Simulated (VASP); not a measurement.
# Li16Nb16O47 (a cell with a defect) in VASP: single point with r2SCAN

Aim: the single point of Li16Nb16O47 (a cell with a defect) with r2SCAN.

Everything below comes from runs of VASP 6.6.1. Logs are shortened: lines on timing, memory, paths and dates and some standing lists are left out, and cuts for length are marked.

## (1) The cell of the first run

The cell holds a defect, 79 atoms: a = 11.101 Å, b = 11.101 Å, c = 11.101 Å, α = 55.75°, β = 55.75°, γ = 55.75°.

## (2) Single point, r2SCAN

The input, POSCAR:

```
Li16Nb16O47
1.0
    5.1899002700      2.9963903200      9.3444465000
   -5.1899002700      2.9963903200      9.3444465000
    0.0000000000     -5.9927806400      9.3444465000
Li Nb O
16 16 47
Direct
    0.3606079300      0.3613211900      0.3568261400
    0.1098512600      0.1080330800      0.1087778300
    0.3617102100      0.3593205100      0.8577727600
    0.1075365100      0.1076366700      0.6086985400
    0.3552370000      0.8586429900      0.3597853000
    0.1087789100      0.6087389000      0.1074477900
    0.3582934000      0.8558399500      0.8596844600
    0.0905982300      0.6210152000      0.6065297100
    0.8711199000      0.3522775000      0.3541760400
    0.6090109700      0.1098931700      0.1075747200
    0.8588539600      0.3602119300      0.8571397700
    0.6075191800      0.1101711400      0.6093603900
    0.8573839200      0.8590424700      0.3621551600
    0.6080507800      0.6069241600      0.1076362700
    0.8584530400      0.8587796300      0.8615519500
    0.6124715900      0.6094682700      0.6093638300
    0.5236446700      0.4988038100      0.4828453200
    0.2503796500      0.2480782800      0.2498310300
    0.4987562800      0.4991823300      0.9988469800
    0.2509173200      0.2431721800      0.7505592200
    0.4983154000      1.0018871400      0.4991701100
    0.2471091600      0.7504061600      0.2489504300
    0.4989179200      1.0003366700      0.9994989200
    0.2502859900      0.7492734700      0.7455066600
    1.0011356600      0.4980413700      0.4995215700
    0.7519849400      0.2479072500      0.2466242100
    0.9994496400      0.5006628900      0.9988695800
    0.7483638200      0.2496177000      0.7496420200
    0.9969899200      0.9994272200      0.5011339000
    0.7506467400      0.7536003400      0.2486473200
    1.0005322300      0.9985037600      0.9979210500
    0.7453374900      0.7512004000      0.7517344600
    0.1398915100      0.3193864800      0.4460133100
    0.3203107200      0.4454176400      0.1401635700
    0.4441492900      0.1415057900      0.3199910900
    0.1945691300      0.0709474100      0.3895537800
    0.3908130700      0.1942577300      0.0704640300
    0.0721292500      0.3900057300      0.1937672100
    0.1436999200      0.3280017600      0.9350726400
    0.4448229600      0.1370745200      0.8207625900
    0.1967652000      0.0649831300      0.8974880200
    0.3921069900      0.2004400600      0.5660798600
    0.0783786200      0.3974624300      0.6894549800
    0.1362625200      0.8216530000      0.4455397400
    0.3212934600      0.9432187400      0.1427214600
    0.4393392200      0.6345260000      0.3260139700
    0.1926120100      0.5718767200      0.3893227800
    0.3885257800      0.6951965400      0.0710233900
    0.0675483400      0.8903377500      0.1970320300
    0.1396692400      0.8200840300      0.9461107500
    0.3213493300      0.9434603500      0.6386299300
    0.4451949900      0.6395891600      0.8198327400
    0.1956392100      0.5702896300      0.8889333600
    0.3844625700      0.6934192800      0.5704753400
    0.0688832600      0.8915830800      0.6947901200
    0.6402498800      0.3120022200      0.4490504800
    0.8209185000      0.4440181400      0.1428933200
    0.9459980700      0.1407686200      0.3196161500
    0.6966946500      0.0705046300      0.3875875100
    0.8922402800      0.1966095000      0.0671374400
    0.5724075700      0.3897880900      0.1934849900
    0.6395407400      0.3202663400      0.9450667600
    0.8220527300      0.4432621300      0.6432816300
    0.9481941100      0.1402589200      0.8188598900
    0.6949285200      0.0688264500      0.8929788500
    0.8895039600      0.1958533000      0.5701402200
    0.5712896600      0.3886059500      0.6940893000
    0.6408347200      0.8242792100      0.4440021400
    0.8194506500      0.9468554800      0.1385221600
    0.9437107100      0.6390639200      0.3231193900
    0.6953123500      0.5708074900      0.3982315900
    0.8917121300      0.6967645500      0.0708458900
    0.5698174400      0.8870060100      0.1988352500
    0.6391266000      0.8200108600      0.9465370100
    0.8180643800      0.9466705300      0.6403667000
    0.9418108500      0.6426241900      0.8221478200
    0.6932839900      0.5712138400      0.8908647700
    0.8878684300      0.6959436000      0.5734912100
    0.5676913500      0.8924957500      0.6959293000
```

The input, INCAR.step1:

```
PREC = Accurate
ENCUT = 720
ISMEAR = -1
SIGMA = 0.01
LREAL = Auto
LASPH = T
NELM = 120
NBANDS = 314
GGA = PE
ALGO = Normal
EDIFF = 1E-5
LWAVE = T
LCHARG = F
GGA_COMPAT = F
```

The input, INCAR.step2:

```
PREC = Accurate
ENCUT = 720
EDIFF = 1E-6
ISMEAR = -1
SIGMA = 0.01
LREAL = Auto
LASPH = T
NELM = 120
ALGO = Normal
ISIF = 2
LWAVE = F
LCHARG = F
METAGGA = R2SCAN
LMIXTAU = T
NBANDS = 314
ISTART = 1
GGA_COMPAT = F
```

The input, KPOINTS:

```
regular mesh
0
Gamma
  1 1 1
```

Potentials or basis: VASP PAW PBE potentials, release 64 (Li_sv, Nb_sv, O).

Command:

```console
cat potpaw_PBE.64/Li_sv/POTCAR potpaw_PBE.64/Nb_sv/POTCAR potpaw_PBE.64/O/POTCAR > POTCAR
cp INCAR.step1 INCAR
mpirun -np 1 vasp_gam > vasp.out
cp INCAR.step2 INCAR
mpirun -np 1 vasp_gam > vasp.out
```

OUTCAR:

```text
PREC = Accurate
   ENCUT = 720
   EDIFF = 1E-6
   ISMEAR = -1
   LREAL = Auto
   LASPH = T
   NELM = 120
   ISIF = 2
   METAGGA = R2SCAN
   ISTART = 1

 ion  position               nearest neighbor table
   1  0.361  0.361  0.357-  42 2.06  61 2.08  47 2.09  34 2.25  35 2.27
   2  0.110  0.108  0.109-  58 2.08  45 2.09  39 2.18  41 2.20  60 2.26  49 2.26
   3  0.362  0.359  0.858-  67 2.06  53 2.08  37 2.09  39 2.23
   4  0.108  0.108  0.609-  64 2.07  33 2.09  51 2.10  55 2.23  66 2.24  36 2.25
   5  0.355  0.859  0.360-  54 2.07  36 2.08  73 2.09  45 2.22  44 2.25
   6  0.109  0.609  0.107-  50 2.08  34 2.09  70 2.12  72 2.22  38 2.24  53 2.25
   7  0.358  0.856  0.860-  48 2.07  41 2.08  79 2.09  52 2.24  50 2.24  51 2.27
   8  0.091  0.621  0.607-  44 2.04  76 2.07  78 2.09  43 2.17  47 2.26
   9  0.871  0.352  0.354-  38 2.02  66 2.07  58 2.19  71 2.21  57 2.23
  10  0.609  0.110  0.108-  62 2.07  69 2.07  35 2.09  65 2.23  37 2.25
  11  0.859  0.360  0.857-  60 2.08  77 2.09  43 2.18  63 2.20  64 2.26  62 2.26
  12  0.608  0.110  0.609-  56 2.00  40 2.07  75 2.07  42 2.24  79 2.25  59 2.28
  13  0.857  0.859  0.362-  59 2.06  49 2.07  78 2.08  68 2.22  70 2.27
  14  0.608  0.607  0.108-  74 2.09  57 2.11  46 2.13  77 2.22  61 2.22  48 2.25
  15  0.858  0.859  0.862-  72 2.07  65 2.07  55 2.08  76 2.24  74 2.27
  16  0.612  0.609  0.609-  52 2.08  63 2.08  68 2.10  71 2.19
  17  0.524  0.499  0.483-  56 1.85  46 1.86  71 2.00  67 2.17  54 2.22
[... 48 lines left out ...]
  66  0.890  0.196  0.570-  28 1.89   9 2.07  29 2.17   4 2.24
  67  0.571  0.389  0.694-  28 1.87   3 2.06  17 2.17
  68  0.641  0.824  0.444-  21 1.88  16 2.10  30 2.16  13 2.22
  69  0.819  0.947  0.139-  31 1.89  10 2.07  30 2.13
  70  0.944  0.639  0.323-  25 1.88   6 2.12  30 2.15  13 2.27
  71  0.695  0.571  0.398-  30 1.93  17 2.00  16 2.19   9 2.21
  72  0.892  0.697  0.071-  30 1.89  15 2.07  27 2.18   6 2.22
  73  0.570  0.887  0.199-  30 1.87   5 2.09  23 2.19
  74  0.639  0.820  0.947-  23 1.89  14 2.09  32 2.15  15 2.27
  75  0.818  0.947  0.640-  29 1.87  12 2.07  32 2.17
  76  0.942  0.643  0.822-  27 1.88   8 2.07  32 2.17  15 2.24
  77  0.693  0.571  0.891-  32 1.88  11 2.09  19 2.17  14 2.22
  78  0.888  0.696  0.573-  32 1.88  13 2.08   8 2.09  25 2.20
  79  0.568  0.892  0.696-  32 1.88   7 2.09  21 2.17  12 2.25

  LATTYP: Found a trigonal (rhomboedric) cell.
 ALAT       =    11.1009954578
 COS(alpha) =     0.5628563531

  Lattice vectors:

 A1 = (   5.1899002700,   2.9963903200,   9.3444465000)
 A2 = (  -5.1899002700,   2.9963903200,   9.3444465000)
 A3 = (   0.0000000000,  -5.9927806400,   9.3444465000)

Analysis of symmetry for initial positions (statically):
=====================================================================
 Subroutine PRICEL returns:
 Original cell was already a primitive cell.

 Routine SETGRP: Setting up the symmetry group for a
 trigonal (rhombohedral) supercell.

 Subroutine GETGRP returns: Found  1 space group operations
 (whereof  1 operations were pure point group operations)
 out of a pool of 12 trial point group operations.

The static configuration has the point symmetry C_1 .

Analysis of symmetry for dynamics (positions and initial velocities):
=====================================================================
 Subroutine PRICEL returns:
 Original cell was already a primitive cell.

 Routine SETGRP: Setting up the symmetry group for a
 trigonal (rhombohedral) supercell.

 Subroutine GETGRP returns: Found  1 space group operations
 (whereof  1 operations were pure point group operations)
 out of a pool of 12 trial point group operations.
[... 197 lines left out ...]
     0.000000000 -0.111244964  0.035671811     0.000000000  0.000000000  1.000000000

  Length of vectors
     0.116824313  0.116824313  0.116824313

  Shift w.r.t. Gamma in fractional coordinates (k-lattice)
     0.000000000  0.000000000  0.000000000

 Subroutine IBZKPT returns following result:
 ===========================================

 Found      1 irreducible k-points:

 Following reciprocal coordinates:
            Coordinates               Weight
  0.000000  0.000000  0.000000      1.000000
   k-points           NKPTS =      1   k-points in BZ     NKDIM =      1   number of bands    NBANDS=    314
   number of dos      NEDOS =    301   number of ions     NIONS =     79
   total plane-waves  NPLWV = 941192
   dimension x,y,z NGX =    98 NGY =   98 NGZ =   98
   dimension x,y,z NGXF=   196 NGYF=  196 NGZF=  196
   ions per type =              16  16  47
   NGX,Y,Z   is equivalent  to a cutoff of  14.68, 14.68, 14.68 a.u.
   NGXF,Y,Z  is equivalent  to a cutoff of  29.35, 29.35, 29.35 a.u.
 SYSTEM =  unknown system
   PREC   = accura    normal or accurate (medium, high low for compatibility)
   ISTART =      1    job   : 0-new  1-cont  2-samecut
   ICHARG =      0    charge: 1-file 2-atom 10-const
   ISPIN  =      1    spin polarized calculation?
   LNONCOLLINEAR =      F non collinear calculations
   LSORBIT =      F    spin-orbit coupling
   LASPH  =      T    aspherical Exc in radial PAW
   ENCUT  =  720.0 eV  52.92 Ry    7.27 a.u.  24.29 24.29 24.29*2*pi/ulx,y,z
   NELM   =    120;   NELMIN=  2; NELMDL=  0     # of ELM steps
   EDIFF  = 0.1E-05   stopping-criterion for ELM
   LREAL  =      T    real-space projection
   EDIFFG = 0.1E-04   stopping-criterion for IOM
   NSW    =      0    number of steps for IOM
   IBRION =     -1    ionic relax: 0-MD 1-quasi-New 2-CG
   NFREE  =      0    steps in history (QN), initial steepest desc. (CG)
   ISIF   =      2    stress and relaxation
   ISYM   =      2    0-nonsym 1-usesym 2-fastsym
   POTIM  = 0.5000    time-step for ionic-motion
   TEBEG  =    0.0;   TEEND  =   0.0 temperature during run
   PSTRESS=    0.0 pullay stress
   NELECT =     538.0000    total number of electrons
   NUPDOWN=      -1.0000    fix difference up-down
   EMIN   =  10.00;   EMAX   =-10.00  energy-range for DOS
   EFERMI =   0.00;   METHOD = LEGACY
   ISMEAR =    -1;   SIGMA  =   0.01  broadening in eV -4-tet -1-fermi 0-gaus
   EFERMI_NEDOS =   21; number of points for ismear=-14 and -15
   IALGO  =     38    algorithm
   IMIX   =      4    mixing-type and parameters
     AMIX     =   0.40;   BMIX     =  1.00
     AMIX_MAG =   1.60;   BMIX_MAG =  1.00
  volume/ion in A,a.u.               =      11.04        74.48
  Fermi-wavevector in a.u.,A,eV,Ry     =   1.393739  2.633785 26.429439  1.942509
  Thomas-Fermi vector in A             =   2.517356
   LORBIT       =      0    0 simple, 1 ext, 2 COOP (PROOUT), +10 PAW based schemes
   METAGGA = R2SCAN    functional components
   LHFCALC =     F    Hartree Fock is set to
   AEXX    =    0.0000 exact exchange contribution
   IVDW    =     0    specifies the selected vdW correction
   LEPSILON=     F    determine dielectric tensor
   LRPA    =     F    only Hartree local field effects (RPA)
 non-spin polarized calculation
  energy-cutoff  :      720.00
  volume of cell :      871.89
 maximum number of plane-waves:     19155
 NGX is ok and might be reduce to    98
   NGX = 49   NGY = 49   NGZ = 49

 number of electron     537.9999994 magnetization

 Free energy of the ion-electron system (eV)
  ---------------------------------------------------
  ext. energy  EPLUGINS =         0.00000000
  ---------------------------------------------------
  free energy    TOTEN  =      -936.57164260 eV

  energy without entropy =     -936.57164260  energy(sigma->0) =     -936.57164260

 E-fermi :   6.5940     XC(G=0): -11.2771

 val. band max:        6.3104806457   @ k =   0.0000   0.0000   0.0000
 cond. band min:       6.8683314282   @ k =   0.0000   0.0000   0.0000
 fundamental gap:      0.5578507825
 Fermi energy:         6.5939682098

 k-point     1 :       0.0000    0.0000    0.0000
  band No.  band energies     occupation
      1     -53.0771      2.00000
      2     -53.0695      2.00000
      3     -53.0651      2.00000
      4     -53.0610      2.00000
      5     -53.0520      2.00000
      6     -53.0492      2.00000
[... 273 lines left out ...]
    280       7.2726      0.00000
    281       7.3776      0.00000
 [bands above 281 left out]

------------------------ aborting loop because EDIFF is reached ----------------------------------------

  FORCE on cell =-STRESS in cart. coord.  units (eV):
  Direction    XX          YY          ZZ          XY          YZ          ZX
  --------------------------------------------------------------------------------------
  -------------------------------------------------------------------------------------
  Total      -21.6123597    -24.4907378    -20.8751443     -0.3137480      0.1106520      0.0319984
  in kB      -39.7146318    -45.0039073    -38.3599329     -0.5765398      0.2033329      0.0588000
  external PRESSURE =     -41.0261573 kB  Pullay stress =       0.0000000 kB

 VOLUME and BASIS-vectors are now :
 -----------------------------------------------------------------------------
  energy-cutoff  :      720.00
  volume of cell :      871.89
      direct lattice vectors                 reciprocal lattice vectors
     5.189900270  2.996390320  9.344446500     0.096340965  0.055622482  0.035671811
    -5.189900270  2.996390320  9.344446500    -0.096340965  0.055622482  0.035671811
     0.000000000 -5.992780640  9.344446500     0.000000000 -0.111244964  0.035671811

 POSITION                                       TOTAL-FORCE (eV/Angst)
 -----------------------------------------------------------------------------------
     -0.00370      0.02480     10.08037         0.011295      0.005064     -0.021772
      0.00944      0.00098      3.05248        -0.011508     -0.007112     -0.012151
      0.01240     -2.97995     14.75304        -0.015493     -0.005643     -0.006082
     -0.00052     -3.00305      7.69863        -0.003458     -0.016682     -0.006551
     -2.61263      1.48114     14.70503         0.017905      0.010030     -0.044714
     -2.59474      1.50605      7.70885         0.003668     -0.024566     -0.010879
[... 71 lines left out ...]
      0.99607      1.30891     20.15880        -0.014778     -0.096451      0.020177
     -1.68570      0.20474     20.14771         0.090797      0.037977      0.003989
 -----------------------------------------------------------------------------------
    total drift:                                0.044305      0.064815      0.037501

  FREE ENERGIE OF THE ION-ELECTRON SYSTEM (eV)
  ---------------------------------------------------
  free  energy   TOTEN  =      -936.5716425953 eV

  energy  without entropy=     -936.5716425953  energy(sigma->0) =     -936.57164260
```

Wall time 2.4 h (1 thread of Intel Xeon 8259CL, shared host); peak memory 2 GiB.

What came out:

```yaml
Free_energy: -936.5716 eV
Pressure: -4.1 GPa
Largest_force: 0.233 eV/Å
```

Forces in eV/Å, atoms in the order of the input:
```
Li   0.011  0.005 -0.022
Li  -0.012 -0.007 -0.012
Li  -0.015 -0.006 -0.006
Li  -0.003 -0.017 -0.007
Li   0.018  0.010 -0.045
Li   0.004 -0.025 -0.011
Li   0.019 -0.012 -0.032
Li  -0.006  0.005 -0.013
Li  -0.015  0.001 -0.006
Li   0.007 -0.021 -0.014
Li   0.026  0.003  0.002
Li  -0.006  0.022 -0.017
Li  -0.040  0.036 -0.018
Li   0.023 -0.023 -0.004
Li  -0.003  0.040 -0.034
Li   0.022  0.019 -0.016
Nb  -0.033 -0.071 -0.148
Nb   0.006  0.001 -0.044
Nb  -0.006 -0.020 -0.013
Nb  -0.032  0.068  0.000
Nb   0.007  0.016 -0.031
Nb   0.043 -0.005  0.011
Nb   0.010 -0.003 -0.069
Nb   0.058  0.026 -0.057
Nb  -0.019 -0.007 -0.034
Nb  -0.028 -0.062  0.013
Nb   0.010  0.023 -0.037
Nb  -0.048  0.005 -0.062
Nb   0.001  0.005 -0.041
Nb   0.008 -0.011 -0.066
Nb   0.020  0.027  0.012
Nb   0.010 -0.007 -0.018
O   -0.102  0.041  0.013
O    0.088  0.072  0.013
O    0.014 -0.109  0.015
O   -0.087  0.069  0.024
O   -0.023 -0.115  0.023
O    0.105  0.037  0.016
O   -0.112 -0.028  0.031
O    0.058 -0.151  0.052
O   -0.058  0.006 -0.033
O    0.033 -0.125 -0.056
O    0.066  0.013 -0.056
O   -0.130  0.037  0.024
O    0.069  0.078  0.011
O   -0.041  0.013 -0.030
O   -0.093  0.067 -0.013
O   -0.009 -0.093 -0.003
O    0.104  0.036  0.020
O   -0.110  0.043  0.015
O    0.066  0.078  0.040
O    0.013 -0.098  0.012
O   -0.104  0.051  0.022
O   -0.096 -0.114  0.133
O    0.089  0.053  0.006
O   -0.010  0.115 -0.010
O    0.083  0.090  0.016
O    0.022 -0.114  0.018
O   -0.075  0.060 -0.003
O   -0.017 -0.108  0.014
O    0.094  0.048  0.001
O   -0.095  0.041  0.016
O    0.085  0.080  0.029
O    0.016 -0.114  0.017
O   -0.088  0.077  0.015
O   -0.006 -0.107  0.016
O    0.203 -0.003  0.114
O   -0.105  0.019  0.019
O    0.081  0.028 -0.001
O    0.036 -0.102  0.042
O   -0.066  0.167  0.129
O   -0.013 -0.121  0.005
O    0.094  0.053  0.032
O   -0.109  0.041  0.016
O    0.085  0.071  0.013
O    0.016 -0.112  0.017
O   -0.087  0.074  0.019
O   -0.015 -0.096  0.020
O    0.091  0.038  0.004
```

Caveat: the k points lie up to 0.73 Å⁻¹ apart; the PAW data sets were made with another functional, which shifts forces and pressure a little.
